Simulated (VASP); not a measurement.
# Zr3S2 (P1) in VASP: relaxation of cell and atoms with PBE

Aim: the relaxation of cell and atoms of Zr3S2 with PBE.

Program: VASP 6.6.1. These are calculated values, not measurements. Logs are shortened: lines on timing, memory, paths and dates and some standing lists are left out, and cuts for length are marked.

### Step 1. The cell of the first run

The typed cell holds 10 atoms: a = 5.445 Å, b = 5.483 Å, c = 6.743 Å, α = 73.09°, β = 72.47°, γ = 72.83°.

### Step 2. Relaxation of cell and atoms, PBE

The input, INCAR:

```
SYSTEM = Zr3S2
ALGO = Normal ; EDIFF = 1E-6
EDIFFG = -0.025 ; ENCUT = 600
GGA = PE ; IBRION = 2
ISIF = 3 ; ISMEAR = 0
LASPH = .TRUE. ; LCHARG = .FALSE.
LREAL = .FALSE. ; LWAVE = .FALSE.
NELM = 80 ; NSW = 80
PREC = Accurate ; SIGMA = 0.2
```

The input, KPOINTS:

```
k-points
0
G
  4 4 4
  0 0 0
```

The input, POSCAR:

```
Zr3S2
1.0
   -1.6625840870     -3.2276179008      4.0582227386
   -1.6397386118      3.2598355482      4.0924733103
   -6.7423844998     -0.0237329417     -0.0555858556
Zr S
6 4
Direct
    0.6866126034      0.6963776570      0.6502572133
    0.6959451417      0.6655930857      0.1668274755
    0.2874636035      0.2985722114      0.8622873969
    0.3104372171      0.3004891199      0.3582103848
   -0.0088258199      0.0196999152      0.7452421046
   -0.0140962547      0.0188408096      0.2501068674
    0.7542368269      0.2763461456      0.4994394394
    0.6858047803      0.2683139036      0.0113583183
    0.2921181923      0.7335887124      0.4703231834
    0.3103037093      0.7221784396     -0.0140523835
```

Potentials or basis: VASP PAW PBE potentials, release 64 (Zr_sv, S).

Launch:

```console
$ cat potpaw_PBE.64/Zr_sv/POTCAR potpaw_PBE.64/S/POTCAR > POTCAR
$ mpirun -np 1 vasp_std > vasp.out
```

OUTCAR:

```text
SYSTEM = Zr3S2
   EDIFF = 1E-6
   EDIFFG = -0.025
   ENCUT = 600
   GGA = PE
   IBRION = 2
   ISIF = 3
   ISMEAR = 0
   LASPH = .TRUE.
   LREAL = .FALSE.
   NELM = 80
   NSW = 80
   PREC = Accurate

 ion  position               nearest neighbor table
   1  0.687  0.696  0.650-  10 2.56   7 2.67   9 2.70   8 2.85   6 3.06   5 3.06   7 3.14   9 3.20
                             3 3.26   2 3.30   2 3.45   5 3.54   5 3.62   4 3.70   4 3.77   3 3.78
   2  0.696  0.666  0.167-   9 2.53   7 2.63  10 2.63   8 2.70   4 3.07   6 3.09   8 3.15   5 3.21
                            10 3.27   1 3.30   6 3.38   1 3.45   3 3.64   6 3.73   4 3.74   4 3.85
   3  0.287  0.299  0.862-   8 2.60  10 2.73   6 2.91   5 2.91   7 2.95  10 3.00   9 3.00   8 3.16
                             1 3.26   4 3.36   4 3.39   5 3.61   2 3.64   5 3.75   1 3.78   1 3.78
   4  0.310  0.300  0.358-   8 2.61   9 2.66   7 2.81  10 2.88   7 2.92   5 2.95   9 3.00   6 3.01
                             2 3.07   3 3.36   3 3.39   6 3.48   1 3.70   2 3.74   6 3.76   1 3.77
   5  0.991  0.020  0.745-   7 2.29   8 2.48  10 2.61   9 2.63   3 2.91   4 2.95   1 3.06   2 3.21
                             6 3.35   6 3.39   1 3.54   3 3.61   1 3.62   3 3.75
   6  0.986  0.019  0.250-   7 2.34   9 2.46   8 2.47  10 2.65   3 2.91   4 3.01   1 3.06   2 3.09
                             5 3.35   2 3.38   5 3.39   4 3.48   2 3.73   4 3.76
   7  0.754  0.276  0.499-   5 2.29   6 2.34   2 2.63   1 2.67   4 2.81   4 2.92   3 2.95   1 3.14

   8  0.686  0.268  0.011-   6 2.47   5 2.48   3 2.60   4 2.61   2 2.70  10 2.71   1 2.85   2 3.15
                             3 3.16
   9  0.292  0.734  0.470-   6 2.46   2 2.53   5 2.63   4 2.66   1 2.70   3 3.00   4 3.00   1 3.20

  10  0.310  0.722  0.986-   1 2.56   5 2.61   2 2.63   6 2.65   8 2.71   3 2.73   4 2.88   3 3.00
                             2 3.27

  LATTYP: Found a triclinic cell.
 ALAT       =     9.3237515354
 B/A-ratio  =     1.2514064713
 C/A-ratio  =     2.2550457785
 COS(alpha) =     0.0065794542
 COS(beta)  =     0.4570700254
 COS(gamma) =     0.8889750473

  Lattice vectors:

 A1 = (   6.7195390246,  -6.4637205073,   0.0213352839)
 A2 = (   5.0569549376,  -9.6913384081,   4.0795580225)
 A3 = (  13.3470298974,  -0.0407023531, -16.2458062422)

Analysis of symmetry for initial positions (statically):
=====================================================================
 Subroutine PRICEL returns:
 Original cell was already a primitive cell.

 Routine SETGRP: Setting up the symmetry group for a
 triclinic supercell.

 Subroutine GETGRP returns: Found  1 space group operations
 (whereof  1 operations were pure point group operations)
 out of a pool of  2 trial point group operations.

The static configuration has the point symmetry C_1 .

Analysis of symmetry for dynamics (positions and initial velocities):
=====================================================================
 Subroutine PRICEL returns:
 Original cell was already a primitive cell.

 Routine SETGRP: Setting up the symmetry group for a
 triclinic supercell.

 Subroutine GETGRP returns: Found  1 space group operations
 (whereof  1 operations were pure point group operations)
 out of a pool of  2 trial point group operations.

The dynamic configuration has the point symmetry C_1 .

 Subroutine INISYM returns: Found  1 space group operations
 (whereof  1 operations are pure point group operations),
 and found     1 'primitive' translations

----------------------------------------------------------------------------------------

                                     Primitive cell

  volume of cell :     178.8476

  direct lattice vectors                    reciprocal lattice vectors
    -1.662584087 -3.227617901  4.058222739    -0.000470089 -0.154791995  0.123110301
    -1.639738612  3.259835548  4.092473310    -0.001541667  0.153507881  0.121457511
    -6.742384500 -0.023732942 -0.055585856    -0.147824632  0.000836782 -0.059895694

  length of vectors
     5.445261698  5.483029118  6.742655396     0.197780001  0.195752326  0.159500207

  position of ions in fractional coordinates (direct lattice)
     0.686612603  0.696377657  0.650257213
     0.695945142  0.665593086  0.166827475
     0.287463604  0.298572211  0.862287397
     0.310437217  0.300489120  0.358210385
     0.991174180  0.019699915  0.745242105
     0.985903745  0.018840810  0.250106867
     0.754236827  0.276346146  0.499439439
     0.685804780  0.268313904  0.011358318
     0.292118192  0.733588712  0.470323183
     0.310303709  0.722178440  0.985947616

  ion indices of the primitive-cell ions
   primitive index   ion index
                 1           1
                 2           2
[... 32 lines left out ...]

 Found     36 irreducible k-points:

 Following reciprocal coordinates:
            Coordinates               Weight
  0.000000  0.000000  0.000000      1.000000
  0.250000 -0.000000  0.000000      2.000000
  0.500000 -0.000000  0.000000      1.000000
  0.000000  0.250000  0.000000      2.000000
  0.250000  0.250000  0.000000      2.000000
  0.500000  0.250000 -0.000000      2.000000
[... 16 lines left out ...]
  0.000000 -0.250000  0.250000      2.000000
  0.250000 -0.250000  0.250000      2.000000
 [... further k-points ...]
   k-points           NKPTS =     36   k-points in BZ     NKDIM =     36   number of bands    NBANDS=     57
   number of dos      NEDOS =    301   number of ions     NIONS =     10
   total plane-waves  NPLWV = 124416
   dimension x,y,z NGX =    48 NGY =   48 NGZ =   54
   dimension x,y,z NGXF=    96 NGYF=   96 NGZF=  108
   ions per type =               6   4
   NGX,Y,Z   is equivalent  to a cutoff of  14.65, 14.55, 13.31 a.u.
   NGXF,Y,Z  is equivalent  to a cutoff of  29.31, 29.11, 26.63 a.u.
 SYSTEM =  Zr3S2
   PREC   = accura    normal or accurate (medium, high low for compatibility)
   ISTART =      0    job   : 0-new  1-cont  2-samecut
   ICHARG =      2    charge: 1-file 2-atom 10-const
   ISPIN  =      1    spin polarized calculation?
   LNONCOLLINEAR =      F non collinear calculations
   LSORBIT =      F    spin-orbit coupling
   LASPH  =      T    aspherical Exc in radial PAW
   ENCUT  =  600.0 eV  44.10 Ry    6.64 a.u.  10.88 10.95 13.47*2*pi/ulx,y,z
   NELM   =     80;   NELMIN=  2; NELMDL= -5     # of ELM steps
   EDIFF  = 0.1E-05   stopping-criterion for ELM
   LREAL  =      F    real-space projection
   EDIFFG = -.3E-01   stopping-criterion for IOM
   NSW    =     80    number of steps for IOM
   IBRION =      2    ionic relax: 0-MD 1-quasi-New 2-CG
   NFREE  =      1    steps in history (QN), initial steepest desc. (CG)
   ISIF   =      3    stress and relaxation
   ISYM   =      2    0-nonsym 1-usesym 2-fastsym
   POTIM  = 0.5000    time-step for ionic-motion
   TEBEG  =    0.0;   TEEND  =   0.0 temperature during run
   PSTRESS=    0.0 pullay stress
   NELECT =      96.0000    total number of electrons
   NUPDOWN=      -1.0000    fix difference up-down
   EMIN   =  10.00;   EMAX   =-10.00  energy-range for DOS
   EFERMI =   0.00;   METHOD = LEGACY
   ISMEAR =     0;   SIGMA  =   0.20  broadening in eV -4-tet -1-fermi 0-gaus
   EFERMI_NEDOS =   21; number of points for ismear=-14 and -15
   IALGO  =     38    algorithm
   IMIX   =      4    mixing-type and parameters
     AMIX     =   0.40;   BMIX     =  1.00
     AMIX_MAG =   1.60;   BMIX_MAG =  1.00
  volume/ion in A,a.u.               =      17.88       120.69
  Fermi-wavevector in a.u.,A,eV,Ry     =   1.330467  2.514219 24.084262  1.770143
  Thomas-Fermi vector in A             =   2.459552
   LORBIT       =      0    0 simple, 1 ext, 2 COOP (PROOUT), +10 PAW based schemes
   GGA     = PE    functional components
   LHFCALC =     F    Hartree Fock is set to
   AEXX    =    0.0000 exact exchange contribution
   IVDW    =     0    specifies the selected vdW correction
   LEPSILON=     F    determine dielectric tensor
   LRPA    =     F    only Hartree local field effects (RPA)
 conjugate gradient relaxation of ions
 non-spin polarized calculation
 Gauss-broadening in eV      SIGMA  =   0.20
  energy-cutoff  :      600.00
  volume of cell :      178.85
 maximum number of plane-waves:      5991
 NGX is ok and might be reduce to    48

--------------------------------------- Ionic step        1  -------------------------------------------

 number of electron      96.0000001 magnetization

 Free energy of the ion-electron system (eV)
  ---------------------------------------------------
  ext. energy  EPLUGINS =         0.00000000
  ---------------------------------------------------
  free energy    TOTEN  =       -76.14861373 eV

  energy without entropy =      -76.01480105  energy(sigma->0) =      -76.08170739

------------------------ aborting loop because EDIFF is reached ----------------------------------------

  FORCE on cell =-STRESS in cart. coord.  units (eV):
  Direction    XX          YY          ZZ          XY          YZ          ZX
  --------------------------------------------------------------------------------------
  -------------------------------------------------------------------------------------
  Total       15.0065582      8.5655033      6.9215440      1.3223582     -1.4729857     -0.6633912
  in kB      134.4338365     76.7326828     62.0055376     11.8461328    -13.1955051     -5.9428835
  external PRESSURE =      91.0573523 kB  Pullay stress =       0.0000000 kB
[... 113 lines left out ...]
  FREE ENERGIE OF THE ION-ELECTRON SYSTEM (eV)
  ---------------------------------------------------
  free  energy   TOTEN  =       -77.0024368382 eV

  energy  without entropy=      -76.8614973351  energy(sigma->0) =      -76.93196709

 E-fermi :  10.0133     XC(G=0): -11.3308

 val. band max:       10.0072863623   @ k =   0.0000   0.2500   0.0000
 cond. band min:      10.0497946878   @ k =   0.2500  -0.0000   0.2500
 fundamental gap:      0.0425083255
 Fermi energy:        10.0132570123

 k-point     1 :       0.0000    0.0000    0.0000
  band No.  band energies     occupation
      1     -39.2362      2.00000
      2     -39.1825      2.00000
      3     -39.1525      2.00000
      4     -39.1234      2.00000
      5     -38.9177      2.00000
      6     -38.8615      2.00000
[... 1429 lines left out ...]
     56      11.8282      0.00000
     57      12.1106      0.00000

 [... further k-points ...]

[... ionic steps 4 to 39 ...]

--------------------------------------- Ionic step       40  -------------------------------------------

 number of electron      96.0000003 magnetization

------------------------ aborting loop because EDIFF is reached ----------------------------------------
[... 83 lines left out ...]
--------------------------------------- Ionic step       42  -------------------------------------------

 number of electron      96.0000002 magnetization

 Free energy of the ion-electron system (eV)
  ---------------------------------------------------
  ext. energy  EPLUGINS =         0.00000000
  ---------------------------------------------------
  free energy    TOTEN  =       -78.25732386 eV

  energy without entropy =      -78.10041474  energy(sigma->0) =      -78.17886930

 E-fermi :   9.9114     XC(G=0): -11.2981

 val. band max:        9.9088152556   @ k =  -0.0000   0.5000   0.5000
 cond. band min:       9.9129108786   @ k =   0.2500  -0.0000   0.0000
 fundamental gap:      0.0040956230
 Fermi energy:         9.9114217180

 k-point     1 :       0.0000    0.0000    0.0000
  band No.  band energies     occupation
      1     -39.3596      2.00000
      2     -39.3208      2.00000
      3     -39.3162      2.00000
      4     -39.2899      2.00000
      5     -39.0161      2.00000
      6     -38.9829      2.00000
[... 1468 lines left out ...]
  FREE ENERGIE OF THE ION-ELECTRON SYSTEM (eV)
  ---------------------------------------------------
  free  energy   TOTEN  =       -78.2573238582 eV

  energy  without entropy=      -78.1004147391  energy(sigma->0) =      -78.17886930

 reached required accuracy - stopping structural energy minimisation
```

It took 2.8 h on 1 thread of Intel Xeon 6975P-C (Granite Rapids), shared host; peak memory 0.58 GiB.

Results:

- Free energy: -78.2573 eV
- Relaxed volume: 19.00 Å³/atom
- Relaxed cell: a = 6.416 Å, b = 5.103 Å, c = 6.590 Å, α = 71.26°, β = 75.16°, γ = 70.62°
- Space group after relaxing (to 0.1 Å): C2/m (No. 12)
- Energy gained by relaxing: 210.9 meV/atom
- Ionic steps: 42
- Pressure after relaxing: -0.1 GPa
- Largest force after relaxing: 0.024 eV/Å
- Band gap on the k mesh: zero (bands 48 and 49 overlap by 0.45 eV)

Forces in eV/Å, atoms in the order of the input:
```
Zr  -0.003 -0.018 -0.012
Zr   0.015  0.002 -0.011
Zr  -0.013 -0.011 -0.002
Zr   0.002  0.010  0.014
Zr   0.003 -0.016 -0.006
Zr  -0.011 -0.006  0.001
S   -0.004  0.013 -0.011
S    0.018  0.005  0.015
S   -0.014  0.003  0.019
S    0.005  0.019 -0.007
```

The path:
| step | energy change (eV) | largest force (eV/Å) | pressure (GPa) | volume (Å³) |
| --- | --- | --- | --- | --- |
| 1 | 0.0000 | 3.6813 | 9.11 | 178.85 |
| 3 | -0.8538 | 0.7930 | -2.67 | 192.83 |
| 5 | -1.0267 | 0.6119 | 0.32 | 187.45 |
| 7 | -1.1008 | 0.3445 | 0.00 | 187.60 |
| 9 | -1.1742 | 0.4066 | 0.46 | 186.97 |
| 11 | -1.2257 | 0.4790 | 1.15 | 186.43 |
| 13 | -1.1953 | 2.1760 | -0.04 | 191.71 |
| 15 | -1.3933 | 1.0645 | -0.15 | 190.00 |
| 17 | -1.3852 | 1.5599 | -1.31 | 195.72 |
| 19 | -1.6485 | 1.0602 | -0.38 | 191.87 |
| 21 | -1.8444 | 0.8181 | 0.79 | 190.21 |
| 23 | -1.9605 | 0.5942 | -0.35 | 191.70 |
| 25 | -2.0156 | 0.3034 | 0.00 | 190.99 |
| 27 | -2.0501 | 0.2846 | -0.13 | 190.98 |
| 29 | -2.0749 | 0.2601 | -0.23 | 190.78 |
| 31 | -2.0881 | 0.1916 | 0.19 | 189.89 |
| 33 | -2.0980 | 0.1466 | -0.18 | 190.28 |
| 35 | -2.1039 | 0.1058 | 0.18 | 189.65 |
| 37 | -2.1069 | 0.0918 | -0.16 | 190.14 |
| 39 | -2.1084 | 0.0306 | 0.13 | 189.70 |
| 41 | -2.1087 | 0.0263 | -0.10 | 190.09 |
| 42 | -2.1087 | 0.0244 | -0.06 | 190.02 |

Final structure:
```xyz
10
Lattice="-1.6394 -3.8988 4.8247 -1.6425 2.7868 3.9461 -6.5902 -0.0069 -0.0005" Properties=species:S:1:pos:R:3 pbc="T T T"
Zr   -6.5847   -0.8350    5.9556
Zr   -3.2914   -0.8406    5.9581
Zr   -6.5811   -0.2778    2.8135
Zr   -3.2874   -0.2827    2.8136
Zr   -4.9446   -0.0026    0.0037
Zr   -4.9265   -1.1148    8.7691
S    -4.9350   -1.9972    4.1717
S    -1.6412   -1.9917    4.1628
S    -4.9351    0.8771    4.5968
S    -8.2330    0.8710    4.6066
```

Caveat: a cell axis changed by over 15 % at a fixed basis, so the end point is rough.
